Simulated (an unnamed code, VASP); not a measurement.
## One calculation of SrVO3, two programs

The input INCAR:

```
  ALGO = Normal
  EDIFF = 1E-6
  ENCUT = 520
  GGA = PS
  ISIF = 2
  ISMEAR = 0
  ISPIN = 2
  LASPH = T
  LCHARG = F
  LMAXMIX = 4
  LORBIT = 11
  LREAL = F
  LWAVE = F
  MAGMOM = 0 0.22 0 0 0
  NBANDS = 32
  NELM = 150
  PREC = Accurate
  SIGMA = 0.1
```

The input KPOINTS:

```
k-points
0
Gamma
  10 10 10
```

File POSCAR:

```
SrVO3
1.0
    3.8480491729      0.0000000000      0.0000000000
    0.0000000000      3.8480491729      0.0000000000
    0.0000000000      0.0000000000      3.8480491729
Sr V O
1 1 3
Direct
    0.5000000000      0.5000000000      0.5000000000
    0.0000000000      0.0000000000      0.0000000000
    0.5000000000      0.0000000000      0.0000000000
    0.0000000000      0.5000000000      0.0000000000
    0.0000000000      0.0000000000      0.5000000000
```

Input for the unnamed code:

```yaml
crystal:
  lattice:
    - [3.848049172, 0.0, 0.0]
    - [0.0, 3.848049172, 0.0]
    - [0.0, 0.0, 3.848049172]
  atoms:
    - { symbol: Sr, position: [0.5, 0.5, 0.5] }
    - { symbol: V, position: [0.0, 0.0, 0.0], spin: 0.22 }
    - { symbol: O, position: [0.5, 0.0, 0.0] }
    - { symbol: O, position: [0.0, 0.5, 0.0] }
    - { symbol: O, position: [0.0, 0.0, 0.5] }
basis:
  ecutwfc: 420
kpoints:
  mp_grid: { grid: [10, 10, 10] }
hamiltonian:
  xc: pbesol
scf:
  occupations: { method: gaussian, width: 0.1 }
output:
  forces: true
  stress: true
  eigenvalues: true
  populations: true
  write_density: true
  write_potential: true
  elf: true
  volumetric_format: npy
magnetization:
  spin_polarized: true
```

Alike in both runs: task single point; functional PBEsol; k mesh 10 × 10 × 10; occupations gaussian, width 0.1 eV; collinear spin.

|  | VASP | unnamed code |
| --- | --- | --- |
| version | VASP 6.6.1 | unnamed code |
| potentials or method | VASP PAW PBE potentials, release 64 (Sr_sv, V_sv, O) | scalar-relativistic, plane waves, PAW |
| plane-wave cutoff (eV) | 520 | 420 |
| valence electrons in the cell | 41 | 41 |

```csv
,VASP,unnamed code,unnamed code less VASP
gap on the k mesh at the Fermi level (eV),none,none,-
pressure (GPa),-4.7,-5.5,-0.87
net moment per atom (μB),0.06,0.06,0.000
size of the moment on the site where the two differ most (μB),0.27,0.22,-0.053
```

VASP's potentials were made for PBE, not for PBEsol. Site moments also hang on the region over which each program counts them. A gap of «none» marks a metal or a gap that the smearing closes. With one functional, cell and mesh, what is left measures potentials, basis and numerics.

Time and hardware:

|  | unnamed code | VASP |
| --- | --- | --- |
| wall time | 18 s | not given |
| run on | 1 thread | 1 core |
| processor | Arm Neoverse V1 | Intel Xeon 6975P-C (Granite Rapids) |
| launch command | `dft run input.yaml --threads 1 --pin off --max-ram 2560MiB --backend cpu --events-out ev --progress --plain --runs-dir out` | `mpirun -np 1 vasp_std > vasp.out` |

Each run was timed once on a host shared with other jobs, which can slow it. A time includes anything else that the run computed. The unnamed code was a development build. These times show the scale of the cost.
